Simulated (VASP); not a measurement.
# TaBe (Fd-3m) in VASP: notebook

Runs on TaBe. Level: PBE. Tasks: single point, relaxation of cell and atoms.

Program: VASP 6.6.1. These are calculated values, not measurements. Logs are shortened: lines on timing, memory, paths and dates and some standing lists are left out, and cuts for length are marked.

**1. The cell of the first run**

Symmetry: Fd-3m, No. 227, cubic system. Conventional cell: a = 6.129 Å, b = 6.129 Å, c = 6.129 Å, α = 90.00°, β = 90.00°, γ = 90.00°. Ta (site symmetry -43m) has 4 Ta at 2.65 Å and 10 Be at 2.65 to 3.06 Å within 3.5 Å. Be (site symmetry -43m) has 10 Ta at 2.65 to 3.06 Å and 4 Be at 2.65 Å within 3.5 Å.

**2. Single point, PBE**

File INCAR:

```
SYSTEM = TaBe
ALGO = Normal ; EDIFF = 1E-6
ENCUT = 520 ; GGA = PE
ISIF = 2 ; ISMEAR = 0
LASPH = .TRUE. ; LCHARG = .TRUE.
LELF = .TRUE. ; LREAL = .FALSE.
LVHAR = .TRUE. ; LWAVE = .FALSE.
NBANDS = 21 ; NELM = 100
PREC = Accurate ; SIGMA = 0.1
```

File KPOINTS:

```
k-points
0
G
  6 6 6
  0 0 0
```

File POSCAR:

```
TaBe
1.0
    0.0000000000      3.0645775676      3.0645775676
    3.0645775676      0.0000000000      3.0645775676
    3.0645775676      3.0645775676      0.0000000000
Ta Be
2 2
Direct
    0.5000000000      0.5000000000      0.5000000000
    0.7500000000      0.7500000000      0.7500000000
    0.0000000000      0.0000000000      0.0000000000
    0.2500000000      0.2500000000      0.2500000000
```

Potentials or basis: VASP PAW PBE potentials, release 64 (Ta_pv, Be).

Started as:

```console
$ cat potpaw_PBE.64/Ta_pv/POTCAR potpaw_PBE.64/Be/POTCAR > POTCAR
$ mpirun -np 1 vasp_std > vasp.out
```

OUTCAR:

```text
SYSTEM = TaBe
   EDIFF = 1E-6
   ENCUT = 520
   GGA = PE
   ISIF = 2
   ISMEAR = 0
   LASPH = .TRUE.
   LREAL = .FALSE.
   NELM = 100
   PREC = Accurate

 ion  position               nearest neighbor table
   1  0.500  0.500  0.500-   4 2.65   4 2.65   4 2.65   2 2.65   2 2.65   2 2.65   4 2.65   2 2.65

   2  0.750  0.750  0.750-   1 2.65   1 2.65   1 2.65   3 2.65   3 2.65   3 2.65   3 2.65   1 2.65

   3  0.000  0.000  0.000-   2 2.65   2 2.65   2 2.65   2 2.65
   4  0.250  0.250  0.250-   1 2.65   1 2.65   1 2.65   1 2.65

  LATTYP: Found a face centered cubic cell.
 ALAT       =     6.1291551352

  Lattice vectors:

 A1 = (   0.0000000000,   3.0645775676,   3.0645775676)
 A2 = (   3.0645775676,   0.0000000000,   3.0645775676)
 A3 = (   3.0645775676,   3.0645775676,   0.0000000000)

Analysis of symmetry for initial positions (statically):
=====================================================================
 Subroutine PRICEL returns:
 Original cell was already a primitive cell.

 Routine SETGRP: Setting up the symmetry group for a
 face centered cubic supercell.

 Subroutine GETGRP returns: Found 48 space group operations
 (whereof 24 operations were pure point group operations)
 out of a pool of 48 trial point group operations.

The static configuration has the point symmetry T_d .
 The point group associated with its full space group is O_h .

Analysis of symmetry for dynamics (positions and initial velocities):
=====================================================================
 Subroutine PRICEL returns:
 Original cell was already a primitive cell.

 Routine SETGRP: Setting up the symmetry group for a
 face centered cubic supercell.

 Subroutine GETGRP returns: Found 48 space group operations
 (whereof 24 operations were pure point group operations)
 out of a pool of 48 trial point group operations.

The dynamic configuration has the point symmetry T_d .
 The point group associated with its full space group is O_h .

 Subroutine INISYM returns: Found 48 space group operations
 (whereof 24 operations are pure point group operations),
 and found     1 'primitive' translations

----------------------------------------------------------------------------------------

                                     Primitive cell

  volume of cell :      57.5628

  direct lattice vectors                    reciprocal lattice vectors
     0.000000000  3.064577568  3.064577568    -0.163154624  0.163154624  0.163154624
     3.064577568  0.000000000  3.064577568     0.163154624 -0.163154624  0.163154624
     3.064577568  3.064577568  0.000000000     0.163154624  0.163154624 -0.163154624

  length of vectors
     4.333967159  4.333967159  4.333967159     0.282592098  0.282592098  0.282592098

  position of ions in fractional coordinates (direct lattice)
     0.500000000  0.500000000  0.500000000
     0.750000000  0.750000000  0.750000000
     0.000000000  0.000000000  0.000000000
     0.250000000  0.250000000  0.250000000

  ion indices of the primitive-cell ions
   primitive index   ion index
                 1           1
                 2           2
                 3           3
                 4           4

----------------------------------------------------------------------------------------

 KPOINTS: k-points

Automatic generation of k-mesh.
 Grid dimensions read from file:
 generate k-points for:    6    6    6

 Generating k-lattice:

  Cartesian coordinates                     Fractional coordinates (reciprocal lattice)
    -0.027192437  0.027192437  0.027192437     0.166666667  0.000000000  0.000000000
     0.027192437 -0.027192437  0.027192437     0.000000000  0.166666667  0.000000000
     0.027192437  0.027192437 -0.027192437     0.000000000  0.000000000  0.166666667

  Length of vectors
     0.047098683  0.047098683  0.047098683

  Shift w.r.t. Gamma in fractional coordinates (k-lattice)
     0.000000000  0.000000000  0.000000000

 Subroutine IBZKPT returns following result:
 ===========================================

 Found     16 irreducible k-points:

 Following reciprocal coordinates:
            Coordinates               Weight
  0.000000  0.000000  0.000000      1.000000
  0.166667  0.000000  0.000000      8.000000
  0.333333  0.000000  0.000000      8.000000
  0.500000  0.000000  0.000000      4.000000
  0.166667  0.166667  0.000000      6.000000
  0.333333  0.166667  0.000000     24.000000
[... 8 lines left out ...]
 -0.333333  0.333333  0.166667     24.000000
 -0.333333  0.500000  0.166667     12.000000
   k-points           NKPTS =     16   k-points in BZ     NKDIM =     16   number of bands    NBANDS=     21
   number of dos      NEDOS =    301   number of ions     NIONS =      4
   total plane-waves  NPLWV =  32768
   dimension x,y,z NGX =    32 NGY =   32 NGZ =   32
   dimension x,y,z NGXF=    64 NGYF=   64 NGZF=   64
   ions per type =               2   2
   NGX,Y,Z   is equivalent  to a cutoff of  12.27, 12.27, 12.27 a.u.
   NGXF,Y,Z  is equivalent  to a cutoff of  24.55, 24.55, 24.55 a.u.
 SYSTEM =  TaBe
   PREC   = accura    normal or accurate (medium, high low for compatibility)
   ISTART =      0    job   : 0-new  1-cont  2-samecut
   ICHARG =      2    charge: 1-file 2-atom 10-const
   ISPIN  =      1    spin polarized calculation?
   LNONCOLLINEAR =      F non collinear calculations
   LSORBIT =      F    spin-orbit coupling
   LASPH  =      T    aspherical Exc in radial PAW
   ENCUT  =  520.0 eV  38.22 Ry    6.18 a.u.   8.06  8.06  8.06*2*pi/ulx,y,z
   NELM   =    100;   NELMIN=  2; NELMDL= -5     # of ELM steps
   EDIFF  = 0.1E-05   stopping-criterion for ELM
   LREAL  =      F    real-space projection
   EDIFFG = 0.1E-04   stopping-criterion for IOM
   NSW    =      0    number of steps for IOM
   IBRION =     -1    ionic relax: 0-MD 1-quasi-New 2-CG
   NFREE  =      0    steps in history (QN), initial steepest desc. (CG)
   ISIF   =      2    stress and relaxation
   ISYM   =      2    0-nonsym 1-usesym 2-fastsym
   POTIM  = 0.5000    time-step for ionic-motion
   TEBEG  =    0.0;   TEEND  =   0.0 temperature during run
   PSTRESS=    0.0 pullay stress
   NELECT =      26.0000    total number of electrons
   NUPDOWN=      -1.0000    fix difference up-down
   EMIN   =  10.00;   EMAX   =-10.00  energy-range for DOS
   EFERMI =   0.00;   METHOD = LEGACY
   ISMEAR =     0;   SIGMA  =   0.10  broadening in eV -4-tet -1-fermi 0-gaus
   EFERMI_NEDOS =   21; number of points for ismear=-14 and -15
   IALGO  =     38    algorithm
   IMIX   =      4    mixing-type and parameters
     AMIX     =   0.40;   BMIX     =  1.00
     AMIX_MAG =   1.60;   BMIX_MAG =  1.00
  volume/ion in A,a.u.               =      14.39        97.11
  Fermi-wavevector in a.u.,A,eV,Ry     =   1.256084  2.373654 21.466549  1.577747
  Thomas-Fermi vector in A             =   2.389809
   LORBIT       =      0    0 simple, 1 ext, 2 COOP (PROOUT), +10 PAW based schemes
   GGA     = PE    functional components
   LHFCALC =     F    Hartree Fock is set to
   AEXX    =    0.0000 exact exchange contribution
   IVDW    =     0    specifies the selected vdW correction
   LEPSILON=     F    determine dielectric tensor
   LRPA    =     F    only Hartree local field effects (RPA)
 non-spin polarized calculation
 Gauss-broadening in eV      SIGMA  =   0.10
  energy-cutoff  :      520.00
  volume of cell :       57.56
 maximum number of plane-waves:      1572
   NGX = 17   NGY = 17   NGZ = 17

 number of electron      26.0000004 magnetization

 Free energy of the ion-electron system (eV)
  ---------------------------------------------------
  ext. energy  EPLUGINS =         0.00000000
  ---------------------------------------------------
  free energy    TOTEN  =       -28.83948823 eV

  energy without entropy =      -28.82603566  energy(sigma->0) =      -28.83276194

 E-fermi :   5.0135     XC(G=0): -11.4662

 val. band max:        5.0107545631   @ k =   0.5000   0.3333   0.1667
 cond. band min:       5.1434453567   @ k =   0.5000   0.3333   0.0000
 fundamental gap:      0.1326907936
 Fermi energy:         5.0135434905

 k-point     1 :       0.0000    0.0000    0.0000
  band No.  band energies     occupation
      1     -29.0267      2.00000
      2     -29.0267      2.00000
      3     -29.0267      2.00000
      4     -28.2591      2.00000
      5     -28.2591      2.00000
      6     -28.2591      2.00000
[... 13 lines left out ...]
     20      10.6677      0.00000
     21      10.6677      0.00000

 k-point     2 :       0.1667    0.0000    0.0000
  band No.  band energies     occupation
      1     -29.0508      2.00000
      2     -29.0508      2.00000
      3     -29.0268      2.00000
      4     -28.2644      2.00000
      5     -28.2336      2.00000
      6     -28.2336      2.00000
[... 13 lines left out ...]
     20      10.4886      0.00000
     21      10.7946      0.00000

 k-point     3 :       0.3333    0.0000    0.0000
  band No.  band energies     occupation
      1     -29.0951      2.00000
      2     -29.0951      2.00000
      3     -29.0286      2.00000
      4     -28.2732      2.00000
      5     -28.1869      2.00000
      6     -28.1869      2.00000
[... 13 lines left out ...]
     20      11.1129      0.00000
     21      11.1129      0.00000

 k-point     4 :       0.5000    0.0000    0.0000
  band No.  band energies     occupation
      1     -29.1155      2.00000
      2     -29.1155      2.00000
      3     -29.0303      2.00000
      4     -28.2765      2.00000
      5     -28.1651      2.00000
      6     -28.1651      2.00000
[... 13 lines left out ...]
     20      12.0007      0.00000
     21      12.0007      0.00000

 k-point     5 :       0.1667    0.1667    0.0000
  band No.  band energies     occupation
      1     -29.0786      2.00000
      2     -29.0786      2.00000
      3     -28.9786      2.00000
      4     -28.3158      2.00000
      5     -28.2048      2.00000
      6     -28.2048      2.00000
[... 13 lines left out ...]
     20      10.7800      0.00000
     21      10.8848      0.00000

 k-point     6 :       0.3333    0.1667    0.0000
  band No.  band energies     occupation
      1     -29.1313      2.00000
      2     -29.1226      2.00000
      3     -28.9385      2.00000
      4     -28.3626      2.00000
      5     -28.1584      2.00000
      6     -28.1524      2.00000
[... 13 lines left out ...]
     20      11.3992      0.00000
     21      11.5813      0.00000

 k-point     7 :       0.5000    0.1667    0.0000
  band No.  band energies     occupation
      1     -29.1777      2.00000
      2     -29.1397      2.00000
      3     -28.9176      2.00000
      4     -28.3860      2.00000
      5     -28.1398      2.00000
      6     -28.1083      2.00000
[... 13 lines left out ...]
     20      11.0411      0.00000
     21      11.5765      0.00000
[... 99 lines left out ...]
      1     -29.2232      2.00000
      2     -29.1606      2.00000
      3     -28.8070      2.00000
      4     -28.4994      2.00000
      5     -28.1176      2.00000
      6     -28.0628      2.00000
[... 13 lines left out ...]
     20      10.0378      0.00000
     21      12.0888      0.00000

 k-point    13 :       0.5000    0.5000    0.0000
  band No.  band energies     occupation
      1     -29.2058      2.00000
      2     -29.2058      2.00000
      3     -28.6598      2.00000
      4     -28.6598      2.00000
      5     -28.0703      2.00000
      6     -28.0703      2.00000
[... 13 lines left out ...]
     20       9.7131      0.00000
     21      12.8263      0.00000

 k-point    14 :       0.5000    0.3333    0.1667
  band No.  band energies     occupation
      1     -29.1925      2.00000
      2     -29.1514      2.00000
      3     -28.8566      2.00000
      4     -28.4488      2.00000
      5     -28.1287      2.00000
      6     -28.0912      2.00000
[... 13 lines left out ...]
     20      10.2481      0.00000
     21      12.1801      0.00000

 k-point    15 :      -0.3333    0.3333    0.1667
  band No.  band energies     occupation
      1     -29.2151      2.00000
      2     -29.1716      2.00000
      3     -28.8003      2.00000
      4     -28.5055      2.00000
      5     -28.1081      2.00000
      6     -28.0701      2.00000
[... 13 lines left out ...]
     20      10.0611      0.00000
     21      12.4970      0.00000

 k-point    16 :      -0.3333    0.5000    0.1667
  band No.  band energies     occupation
      1     -29.2082      2.00000
      2     -29.2082      2.00000
      3     -28.6553      2.00000
      4     -28.6553      2.00000
      5     -28.0723      2.00000
      6     -28.0723      2.00000
[... 13 lines left out ...]
     20       9.3738      0.00000
     21      13.7241      0.00000

------------------------ aborting loop because EDIFF is reached ----------------------------------------

  FORCE on cell =-STRESS in cart. coord.  units (eV):
  Direction    XX          YY          ZZ          XY          YZ          ZX
  --------------------------------------------------------------------------------------
  -------------------------------------------------------------------------------------
  Total        0.0879666      0.0879666      0.0879666      0.0000000     -0.0000000     -0.0000000
  in kB        2.4484231      2.4484231      2.4484231      0.0000000     -0.0000000     -0.0000000
  external PRESSURE =       2.4484231 kB  Pullay stress =       0.0000000 kB

 VOLUME and BASIS-vectors are now :
 -----------------------------------------------------------------------------
  energy-cutoff  :      520.00
  volume of cell :       57.56
      direct lattice vectors                 reciprocal lattice vectors
     0.000000000  3.064577568  3.064577568    -0.163154624  0.163154624  0.163154624
     3.064577568  0.000000000  3.064577568     0.163154624 -0.163154624  0.163154624
     3.064577568  3.064577568  0.000000000     0.163154624  0.163154624 -0.163154624

 POSITION                                       TOTAL-FORCE (eV/Angst)
 -----------------------------------------------------------------------------------
      3.06458      3.06458      3.06458         0.000000      0.000000      0.000000
      4.59687      4.59687      4.59687        -0.000000     -0.000000     -0.000000
      0.00000      0.00000      0.00000        -0.000000     -0.000000     -0.000000
      1.53229      1.53229      1.53229         0.000000      0.000000      0.000000
 -----------------------------------------------------------------------------------
    total drift:                               -0.000000     -0.000000      0.000000

  FREE ENERGIE OF THE ION-ELECTRON SYSTEM (eV)
  ---------------------------------------------------
  free  energy   TOTEN  =       -28.8394882300 eV

  energy  without entropy=      -28.8260356564  energy(sigma->0) =      -28.83276194
```

It took 39 s on 1 thread of Oxide Virtual Turin-like, shared host; peak memory 0.15 GiB.

What came out:

| Quantity | Value |
| --- | --- |
| Free energy | -28.8395 eV |
| Pressure | 0.2 GPa |
| Band gap on the k mesh | zero (bands 13 and 14 overlap by 0.99 eV) |

Levels at points of the mesh, in eV from the Fermi level:
| k point | band 11 | band 12 | band 13 | band 14 | band 15 | band 16 |
| --- | --- | --- | --- | --- | --- | --- |
| (0.00, 0.00, 0.00) | -1.64 | -1.64 | -0.26 | -0.26 | -0.26 | 4.87 |
| (0.50, 0.00, 0.00) | -1.00 | -1.00 | -0.71 | 2.08 | 2.08 | 2.17 |
| (0.50, 0.50, 0.00) | -1.47 | -1.47 | 0.26 | 0.26 | 1.31 | 1.31 |

Caveat: spin-orbit coupling is left out, which moves the levels of the heavy elements.

**3. Relaxation of cell and atoms, PBE**

This run uses another cell than the first one, of 13.04 Å³/atom.

File INCAR:

```
ALGO = Normal
EDIFF = 1E-7
EDIFFG = -0.04
ENCUT = 600
GGA = PE
IBRION = 2
ISIF = 3
ISMEAR = 0
LASPH = T
LCHARG = F
LREAL = F
LWAVE = F
NELM = 80
NSW = 90
PREC = Accurate
SIGMA = 0.1
```

File KPOINTS:

```
k-points
0
Gamma
  6 6 6
```

File POSCAR:

```
TaBe
1.0
    0.0000000000      2.9655193710      2.9655193710
    2.9655193710      0.0000000000      2.9655193710
    2.9655193710      2.9655193710      0.0000000000
Ta Be
2 2
Direct
    0.5000000000      0.5000000000      0.5000000000
    0.7500000000      0.7500000000      0.7500000000
    0.0000000000      0.0000000000      0.0000000000
    0.2500000000      0.2500000000      0.2500000000
```

Potentials or basis: VASP PAW PBE potentials, release 64 (Ta_pv, Be).

Started as:

```console
$ cat potpaw_PBE.64/Ta_pv/POTCAR potpaw_PBE.64/Be/POTCAR > POTCAR
$ mpirun -np 1 vasp_std > vasp.out
```

Run time: 2 min. Hardware: 1 thread of Oxide Virtual Turin-like, shared host; peak memory 0.18 GiB.

It converged, with:

```yaml
Free_energy: -28.8394 eV
Relaxed_volume: 14.43 Å³/atom
Relaxed_cell: a = 4.338 Å, b = 4.338 Å, c = 4.338 Å, α = 60.00°, β = 60.00°, γ = 60.00°
Space_group_after_relaxing_to_0.1_Å: Fd-3m (No. 227)
Energy_gained_by_relaxing: 67.7 meV/atom
Ionic_steps: 3
Pressure_after_relaxing: -0.2 GPa
Band_gap_on_the_k_mesh: zero (bands 13 and 14 overlap by 0.98 eV)
```

The path:
```csv
step,energy change (eV),largest force (eV/Å),pressure (GPa),volume (Å³)
1,0.0000,0.0000,17.11,52.16
2,-0.0581,0.0000,-11.00,63.39
3,-0.2707,0.0000,-0.17,57.74
```

Final structure:
```yaml
crystal:
  lattice:
    - [0.00000, 3.06770, 3.06770]
    - [3.06770, 0.00000, 3.06770]
    - [3.06770, 3.06770, 0.00000]
  atoms:
    - { symbol: Ta, position: [0.50000, 0.50000, 0.50000] }
    - { symbol: Ta, position: [0.75000, 0.75000, 0.75000] }
    - { symbol: Be, position: [0.00000, 0.00000, 0.00000] }
    - { symbol: Be, position: [0.25000, 0.25000, 0.25000] }
```

Levels at points of the mesh, in eV from the Fermi level:
| k point | band 9 | band 10 | band 11 | band 12 | band 13 | band 14 | band 15 | band 16 | band 17 |
| --- | --- | --- | --- | --- | --- | --- | --- | --- | --- |
| (0.00, 0.00, 0.00) | -1.78 | -1.78 | -1.63 | -1.63 | -0.26 | -0.26 | -0.26 | 4.86 | 4.86 |
| (0.50, 0.00, 0.00) | -2.91 | -2.91 | -0.99 | -0.99 | -0.71 | 2.07 | 2.07 | 2.16 | 3.77 |
| (0.50, 0.50, 0.00) | -2.44 | -2.44 | -1.46 | -1.46 | 0.26 | 0.26 | 1.31 | 1.31 | 3.57 |

Caveat: spin-orbit coupling is left out, which moves the levels of the heavy elements.

The gap in the log of VASP goes by the Fermi energy; the results here count the filled bands.